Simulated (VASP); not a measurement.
# BaH2 (P1) in VASP: further runs

Runs on BaH2. Level: PBEsol. Tasks: single point.

All numbers are computed with VASP 6.6.1; they aren't measurements. Logs are shortened: lines on timing, memory, paths and dates and some standing lists are left out, and cuts for length are marked.

### Step 1. The cell of the first run

The typed cell holds 18 atoms: a = 7.621 Å, b = 7.621 Å, c = 7.621 Å, α = 61.83°, β = 61.83°, γ = 61.83°.

### Step 2. Single point, PBEsol

Contents of INCAR:

```
  PREC = Accurate
  ENCUT = 520
  EDIFF = 1E-6
  ISMEAR = -1
  SIGMA = 0.1034
  LREAL = Auto
  LASPH = T
  NELM = 100
  ALGO = Normal
  ISIF = 2
  LWAVE = F
  LCHARG = F
  GGA = PS
  NBANDS = 51
```

Contents of KPOINTS:

```
Automatic mesh
0
Gamma
  2 2 2
  0.5 0.5 0.5
```

Contents of POSCAR:

```
BaH2
1.0
   -2.2603713210      3.9150779718     -6.1349766304
    4.5207426419      0.0000000000     -6.1349766304
   -2.2603713209     -3.9150779718     -6.1349766304
Ba H
6 12
Direct
    0.4129082235      0.7451812166      0.0959446766
    0.0971146788      0.4232065722      0.7312841687
    0.7535418852      0.0896389433      0.4178880338
    0.9105735340      0.5905940332      0.2473683517
    0.5780232798      0.2362167966      0.9207239896
    0.2475462490      0.9163139725      0.5889736764
    0.7529324540      0.4352778897      0.0587148625
    0.4012402113      0.0961995648      0.7348348445
    0.0784138444      0.7111329960      0.4219288420
    0.5673603682      0.8607485582      0.1981973501
    0.2403526047      0.5296506463      0.8874945054
    0.8800209859      0.2325265081      0.5525199733
    0.5403984633      0.4874445419      0.4567298870
    0.1417103900      0.1033140780      0.2657316748
    0.8886783672      0.8201417363      0.7624683648
    0.7193296720      0.7226025439      0.5447423445
    0.3581146907      0.2931319660      0.3615516593
   -0.0287620848      0.0509469341     -0.0423076643
```

Potentials or basis: VASP PAW PBE potentials, release 64 (Ba_sv, H).

Command:

```console
cat potpaw_PBE.64/Ba_sv/POTCAR potpaw_PBE.64/H/POTCAR > POTCAR
mpirun -np 1 vasp_std > vasp.out
```

OUTCAR:

```text
PREC = Accurate
   ENCUT = 520
   EDIFF = 1E-6
   ISMEAR = -1
   LREAL = Auto
   LASPH = T
   NELM = 100
   ISIF = 2
   GGA = PS

 ion  position               nearest neighbor table
   1  0.413  0.745  0.096-  10 2.29   7 2.56   9 2.60   8 2.79   5 3.94   4 3.97   6 4.00   4 4.02
                             6 4.06   5 4.14   2 4.31   3 4.46   3 4.49   2 4.61   3 4.61   2 4.65
   2  0.097  0.423  0.731-   9 2.35   8 2.47  11 2.50   7 2.63  15 2.74   6 3.96   5 3.96   6 4.00
                             4 4.01   4 4.11   5 4.21   1 4.31   3 4.43   3 4.50   1 4.61   3 4.64
   3  0.754  0.090  0.418-  12 2.48  16 2.59   8 2.63  14 2.65   7 2.76  15 2.76  13 2.77   9 2.77
                            17 2.80   5 3.94   4 3.98   6 3.99   4 4.06   6 4.09   5 4.10   2 4.43
   4  0.911  0.591  0.247-  16 2.43  10 2.52  12 2.65  11 2.77  13 2.79   1 3.97   3 3.98   2 4.01
                             1 4.02   3 4.06   2 4.11   5 4.41   6 4.47   6 4.51   5 4.56   6 4.58
   5  0.578  0.236  0.921-  11 2.52  10 2.65  12 2.66  18 2.73   1 3.94   3 3.94   2 3.96   3 4.10
                             1 4.14   2 4.21   4 4.41   6 4.49   6 4.50   4 4.56   6 4.57   4 4.60
   6  0.248  0.916  0.589-  14 2.50  15 2.71  12 2.73  11 2.75   2 3.96   3 3.99   1 4.00   2 4.00
                             1 4.06   3 4.09   4 4.47   5 4.49   5 4.50   4 4.51   5 4.57   4 4.58
   7  0.753  0.435  0.059-   1 2.56   2 2.63   3 2.76
   8  0.401  0.096  0.735-   2 2.47   3 2.63   1 2.79
   9  0.078  0.711  0.422-   2 2.35   1 2.60   3 2.77
  10  0.567  0.861  0.198-   1 2.29   4 2.52   5 2.65
  11  0.240  0.530  0.887-   2 2.50   5 2.52   6 2.75   4 2.77
  12  0.880  0.233  0.553-   3 2.48   4 2.65   5 2.66   6 2.73
  13  0.540  0.487  0.457-   3 2.77   4 2.79
  14  0.142  0.103  0.266-   6 2.50   3 2.65
  15  0.889  0.820  0.762-   6 2.71   2 2.74   3 2.76
  16  0.719  0.723  0.545-   4 2.43   3 2.59
  17  0.358  0.293  0.362-   3 2.80
  18  0.971  0.051  0.958-   5 2.73

  LATTYP: Found a trigonal (rhomboedric) cell.
 ALAT       =     7.6206989371
 COS(alpha) =     0.4721370047

  Lattice vectors:

 A1 = (  -2.2603713210,   3.9150779718,  -6.1349766304)
 A2 = (   4.5207426419,   0.0000000000,  -6.1349766304)
 A3 = (  -2.2603713209,  -3.9150779718,  -6.1349766304)

Analysis of symmetry for initial positions (statically):
=====================================================================
 Subroutine PRICEL returns:
 Original cell was already a primitive cell.

 Routine SETGRP: Setting up the symmetry group for a
 trigonal (rhombohedral) supercell.

 Subroutine GETGRP returns: Found  1 space group operations
 (whereof  1 operations were pure point group operations)
 out of a pool of 12 trial point group operations.

The static configuration has the point symmetry C_1 .

Analysis of symmetry for dynamics (positions and initial velocities):
=====================================================================
 Subroutine PRICEL returns:
 Original cell was already a primitive cell.

 Routine SETGRP: Setting up the symmetry group for a
 trigonal (rhombohedral) supercell.

 Subroutine GETGRP returns: Found  1 space group operations
 (whereof  1 operations were pure point group operations)
 out of a pool of 12 trial point group operations.

The dynamic configuration has the point symmetry C_1 .

 Subroutine INISYM returns: Found  1 space group operations
 (whereof  1 operations are pure point group operations),
 and found     1 'primitive' translations

----------------------------------------------------------------------------------------

                                     Primitive cell

  volume of cell :     325.7500

  direct lattice vectors                    reciprocal lattice vectors
    -2.260371321  3.915077972 -6.134976630    -0.073734198  0.127711377 -0.054333269
     4.520742642  0.000000000 -6.134976630     0.147468396  0.000000000 -0.054333269
    -2.260371321 -3.915077972 -6.134976630    -0.073734198 -0.127711377 -0.054333269

  length of vectors
     7.620698937  7.620698937  7.620698937     0.157159257  0.157159257  0.157159257

  position of ions in fractional coordinates (direct lattice)
     0.412908223  0.745181217  0.095944677
     0.097114679  0.423206572  0.731284169
     0.753541885  0.089638943  0.417888034
     0.910573534  0.590594033  0.247368352
     0.578023280  0.236216797  0.920723990
     0.247546249  0.916313972  0.588973676
[... 10 lines left out ...]
     0.358114691  0.293131966  0.361551659
     0.971237915  0.050946934  0.957692336

  ion indices of the primitive-cell ions
   primitive index   ion index
                 1           1
                 2           2
                 3           3
                 4           4
                 5           5
                 6           6
[... 10 lines left out ...]
                17          17
                18          18

----------------------------------------------------------------------------------------

 KPOINTS: Automatic mesh

Automatic generation of k-mesh.
 Grid dimensions read from file:
 generate k-points for:    2    2    2

 Generating k-lattice:

  Cartesian coordinates                     Fractional coordinates (reciprocal lattice)
    -0.036867099  0.063855689 -0.027166634     0.500000000  0.000000000 -0.000000000
     0.073734198  0.000000000 -0.027166634     0.000000000  0.500000000  0.000000000
    -0.036867099 -0.063855689 -0.027166634    -0.000000000  0.000000000  0.500000000

  Length of vectors
     0.078579628  0.078579628  0.078579628

  Shift w.r.t. Gamma in fractional coordinates (k-lattice)
     0.500000000  0.500000000  0.500000000

 Subroutine IBZKPT returns following result:
 ===========================================

 Found      4 irreducible k-points:

 Following reciprocal coordinates:
            Coordinates               Weight
  0.250000  0.250000  0.250000      2.000000
 -0.250000  0.250000  0.250000      2.000000
  0.250000 -0.250000  0.250000      2.000000
  0.250000  0.250000 -0.250000      2.000000
   k-points           NKPTS =      4   k-points in BZ     NKDIM =      4   number of bands    NBANDS=     51
   number of dos      NEDOS =    301   number of ions     NIONS =     18
   total plane-waves  NPLWV = 216000
   dimension x,y,z NGX =    60 NGY =   60 NGZ =   60
   dimension x,y,z NGXF=   120 NGYF=  120 NGZF=  120
   ions per type =               6  12
   NGX,Y,Z   is equivalent  to a cutoff of  13.09, 13.09, 13.09 a.u.
   NGXF,Y,Z  is equivalent  to a cutoff of  26.18, 26.18, 26.18 a.u.
 SYSTEM =  unknown system
   PREC   = accura    normal or accurate (medium, high low for compatibility)
   ISTART =      0    job   : 0-new  1-cont  2-samecut
   ICHARG =      2    charge: 1-file 2-atom 10-const
   ISPIN  =      1    spin polarized calculation?
   LNONCOLLINEAR =      F non collinear calculations
   LSORBIT =      F    spin-orbit coupling
   LASPH  =      T    aspherical Exc in radial PAW
   ENCUT  =  520.0 eV  38.22 Ry    6.18 a.u.  14.17 14.17 14.17*2*pi/ulx,y,z
   NELM   =    100;   NELMIN=  2; NELMDL= -5     # of ELM steps
   EDIFF  = 0.1E-05   stopping-criterion for ELM
   LREAL  =      T    real-space projection
   EDIFFG = 0.1E-04   stopping-criterion for IOM
   NSW    =      0    number of steps for IOM
   IBRION =     -1    ionic relax: 0-MD 1-quasi-New 2-CG
   NFREE  =      0    steps in history (QN), initial steepest desc. (CG)
   ISIF   =      2    stress and relaxation
   ISYM   =      2    0-nonsym 1-usesym 2-fastsym
   POTIM  = 0.5000    time-step for ionic-motion
   TEBEG  =    0.0;   TEEND  =   0.0 temperature during run
   PSTRESS=    0.0 pullay stress
   NELECT =      72.0000    total number of electrons
   NUPDOWN=      -1.0000    fix difference up-down
   EMIN   =  10.00;   EMAX   =-10.00  energy-range for DOS
   EFERMI =   0.00;   METHOD = LEGACY
   ISMEAR =    -1;   SIGMA  =   0.10  broadening in eV -4-tet -1-fermi 0-gaus
   EFERMI_NEDOS =   21; number of points for ismear=-14 and -15
   IALGO  =     38    algorithm
   IMIX   =      4    mixing-type and parameters
     AMIX     =   0.40;   BMIX     =  1.00
     AMIX_MAG =   1.60;   BMIX_MAG =  1.00
  volume/ion in A,a.u.               =      18.10       122.13
  Fermi-wavevector in a.u.,A,eV,Ry     =   0.989823  1.870494 13.330302  0.979750
  Thomas-Fermi vector in A             =   2.121449
   LORBIT       =      0    0 simple, 1 ext, 2 COOP (PROOUT), +10 PAW based schemes
   GGA     = PS    functional components
   LHFCALC =     F    Hartree Fock is set to
   AEXX    =    0.0000 exact exchange contribution
   IVDW    =     0    specifies the selected vdW correction
   LEPSILON=     F    determine dielectric tensor
   LRPA    =     F    only Hartree local field effects (RPA)
 non-spin polarized calculation
  energy-cutoff  :      520.00
  volume of cell :      325.75
 maximum number of plane-waves:      8819
 NGX is ok and might be reduce to    60
   NGX = 29   NGY = 29   NGZ = 29

 number of electron      72.0000000 magnetization

 Free energy of the ion-electron system (eV)
  ---------------------------------------------------
  ext. energy  EPLUGINS =         0.00000000
  ---------------------------------------------------
  free energy    TOTEN  =       -59.96016687 eV

  energy without entropy =      -59.95988047  energy(sigma->0) =      -59.96002367

 E-fermi :   1.6737     XC(G=0):  -8.6276

 val. band max:        0.8331258698   @ k =   0.2500   0.2500   0.2500
 cond. band min:       2.5318952620   @ k =   0.2500   0.2500   0.2500
 fundamental gap:      1.6987693921
 Fermi energy:         1.6736598967

 k-point     1 :       0.2500    0.2500    0.2500
  band No.  band energies     occupation
      1     -26.5583      2.00000
      2     -26.2594      2.00000
      3     -26.1207      2.00000
      4     -26.0953      2.00000
      5     -25.8360      2.00000
      6     -25.6157      2.00000
[... 40 lines left out ...]
     47       4.9936      0.00000
     48       5.2382      0.00000

 k-point     2 :      -0.2500    0.2500    0.2500
  band No.  band energies     occupation
      1     -26.5577      2.00000
      2     -26.2587      2.00000
      3     -26.1189      2.00000
      4     -26.0984      2.00000
      5     -25.8357      2.00000
      6     -25.6162      2.00000
[... 40 lines left out ...]
     47       4.8787      0.00000
     48       5.1076      0.00000

 k-point     3 :       0.2500   -0.2500    0.2500
  band No.  band energies     occupation
      1     -26.5576      2.00000
      2     -26.2589      2.00000
      3     -26.1179      2.00000
      4     -26.0992      2.00000
      5     -25.8357      2.00000
      6     -25.6162      2.00000
[... 40 lines left out ...]
     47       4.7716      0.00000
     48       5.1886      0.00000

 k-point     4 :       0.2500    0.2500   -0.2500
  band No.  band energies     occupation
      1     -26.5577      2.00000
      2     -26.2587      2.00000
      3     -26.1182      2.00000
      4     -26.0991      2.00000
      5     -25.8358      2.00000
      6     -25.6161      2.00000
[... 40 lines left out ...]
     47       4.8824      0.00000
     48       5.3571      0.00000
 [bands above 48 left out]

------------------------ aborting loop because EDIFF is reached ----------------------------------------

  FORCE on cell =-STRESS in cart. coord.  units (eV):
  Direction    XX          YY          ZZ          XY          YZ          ZX
  --------------------------------------------------------------------------------------
  -------------------------------------------------------------------------------------
  Total       -3.0450188     -4.0585438      1.7905656     -0.0596232      0.2318979      0.3763194
  in kB      -14.9767021    -19.9616510      8.8067660     -0.2932523      1.1405727      1.8508994
  external PRESSURE =      -8.7105290 kB  Pullay stress =       0.0000000 kB

 VOLUME and BASIS-vectors are now :
 -----------------------------------------------------------------------------
  energy-cutoff  :      520.00
  volume of cell :      325.75
      direct lattice vectors                 reciprocal lattice vectors
    -2.260371321  3.915077972 -6.134976630    -0.073734198  0.127711377 -0.054333269
     4.520742642  0.000000000 -6.134976630     0.147468396  0.000000000 -0.054333269
    -2.260371321 -3.915077972 -6.134976630    -0.073734198 -0.127711377 -0.054333269

 POSITION                                       TOTAL-FORCE (eV/Angst)
 -----------------------------------------------------------------------------------
      2.21858      1.24094     -7.69347         0.048884     -0.211388      0.627498
      0.04072     -2.48282     -7.67857         0.078540     -0.476158      0.342321
     -2.24263      1.31411     -7.73663         0.000826      0.373683      0.154819
      0.05255      2.59650    -10.72723        -0.331760      0.227692      0.563425
     -2.31985     -1.34170    -10.64396        -0.318744      0.346881      0.018208
      2.25157     -1.33671    -10.75360         0.096326      0.116431      0.006899
[... 10 lines left out ...]
     -0.30154     -0.01346     -6.21349         0.226925      0.138950      0.218751
     -4.12978      0.05303    -12.14650        -0.294677     -0.013516     -0.026628
 -----------------------------------------------------------------------------------
    total drift:                                0.000004     -0.000664     -0.000811

  FREE ENERGIE OF THE ION-ELECTRON SYSTEM (eV)
  ---------------------------------------------------
  free  energy   TOTEN  =       -59.9601668708 eV

  energy  without entropy=      -59.9598804705  energy(sigma->0) =      -59.96002367
```

Wall time 3.9 min (1 thread of Intel Xeon 8259CL, shared host); peak memory 0.48 GiB.

Results:

```yaml
Free_energy: -59.9602 eV
Pressure: -0.9 GPa
Largest_force: 0.837 eV/Å
Band_gap_on_the_k_mesh: 1.70 eV
```

Forces on the atoms (eV/Å):
```
Ba   0.049 -0.211  0.627
Ba   0.079 -0.476  0.342
Ba   0.001  0.374  0.155
Ba  -0.332  0.228  0.563
Ba  -0.319  0.347  0.018
Ba   0.096  0.116  0.007
H   -0.105 -0.002  0.135
H   -0.588 -0.049 -0.217
H    0.532  0.544  0.222
H    0.313  0.001 -0.776
H    0.167 -0.098 -0.503
H   -0.071 -0.124 -0.624
H    0.146 -0.300 -0.077
H    0.193  0.552  0.166
H    0.022 -0.274 -0.199
H   -0.115 -0.753 -0.033
H    0.227  0.139  0.219
H   -0.295 -0.014 -0.027
```

Caveat: the atoms stand as in a frame of molecular dynamics; the PAW data sets were made with another functional, which shifts forces and pressure a little; spin-orbit coupling is left out, which moves the levels of the heavy elements; a shifted mesh leaves out Γ, where band edges can lie.

### Step 3. Single point, PBEsol

Contents of INCAR:

```
  ALGO = Normal
  EDIFF = 1E-6
  ENCUT = 520
  GGA = PS
  ISIF = 2
  ISMEAR = -1
  LASPH = True
  LCHARG = True
  LELF = True
  LREAL = Auto
  LVHAR = True
  LWAVE = False
  NBANDS = 51
  NELM = 60
  PREC = Accurate
  SIGMA = 0.1034
```

KPOINTS is that of step 2.

Contents of POSCAR:

```
BaH2
1.0
   -2.2603713210      3.9150779718     -6.1349766304
    4.5207426419      0.0000000000     -6.1349766304
   -2.2603713209     -3.9150779718     -6.1349766304
Ba H
6 12
Direct
    0.4089152539      0.7394585509      0.1079506222
    0.1090574973      0.4298152037      0.7130865912
    0.7581143754      0.0958742186      0.4175073659
    0.9042739057      0.5962614783      0.2440474636
    0.5744490156      0.2215064321      0.9243585218
    0.2457128475      0.9163313978      0.5939909686
    0.7556738678      0.3866476615      0.0621167995
    0.4556317419      0.0752517308      0.7819174530
    0.0493266314      0.7545819236      0.3374618890
    0.5683109995      0.9271767919      0.2538825235
    0.2123851912      0.6225313196      0.9267824574
    0.9541759587      0.3046623165      0.6025704453
    0.4340612722      0.5477345359      0.5104750760
    0.2028727183      0.1592519431      0.0849516952
    0.8621196983      0.8419682712      0.8078523244
    0.5738534109      0.6979996881      0.7172508104
    0.3501397314      0.3196658684      0.2857080644
    0.0102267071     -0.0349295205      0.0007571639
```

Potentials or basis: VASP PAW PBE potentials, release 64 (Ba_sv, H).

Command:

```console
cat potpaw_PBE.64/Ba_sv/POTCAR potpaw_PBE.64/H/POTCAR > POTCAR
mpirun -np 1 vasp_std > vasp.out
```

Run time: 4.1 min. Hardware: 1 thread of Intel Xeon 8259CL, shared host; peak memory 0.48 GiB.

Results (log left out):

| Property | Result |
| --- | --- |
| Free energy | -59.5751 eV |
| Pressure | -1.4 GPa |
| Largest force | 1.258 eV/Å |
| Band gap on the k mesh | 1.50 eV |

Forces on the atoms (eV/Å):
```
Ba   0.396  0.766  0.731
Ba  -0.357 -0.933 -0.104
Ba  -0.178  0.158  0.887
Ba   0.148  0.336  0.129
Ba   0.656  0.115 -1.068
Ba   0.034 -0.132 -0.473
H    0.173 -0.060 -0.357
H    0.427  0.222  0.386
H   -0.295 -0.623 -0.508
H   -0.366 -0.002  0.053
H   -0.507  0.253  0.201
H   -0.020 -0.107  0.878
H   -0.154  0.432 -0.055
H   -0.070 -0.565 -0.277
H    0.066  0.108  0.138
H    0.035  0.319 -0.114
H   -0.124 -0.244 -0.400
H    0.137 -0.042 -0.048
```

Stress tensor (GPa, compression positive):
```
-2.21  0.19  0.02
 0.19 -2.25 -0.50
 0.02 -0.50  0.18
```

Levels at points of the mesh, in eV from the valence-band top:
```tsv
k point	band 33	band 34	band 35	band 36	band 37	band 38	band 39	band 40
(0.25, 0.25, 0.25)	-1.49	-1.32	-0.66	0.00	1.50	1.69	2.35	2.47
```

Caveat: the atoms stand as in a frame of molecular dynamics; the PAW data sets were made with another functional, which shifts forces and pressure a little; spin-orbit coupling is left out, which moves the levels of the heavy elements; a shifted mesh leaves out Γ, where band edges can lie. A k mesh can miss the band edges.

(Continued in part 2 of 2.)
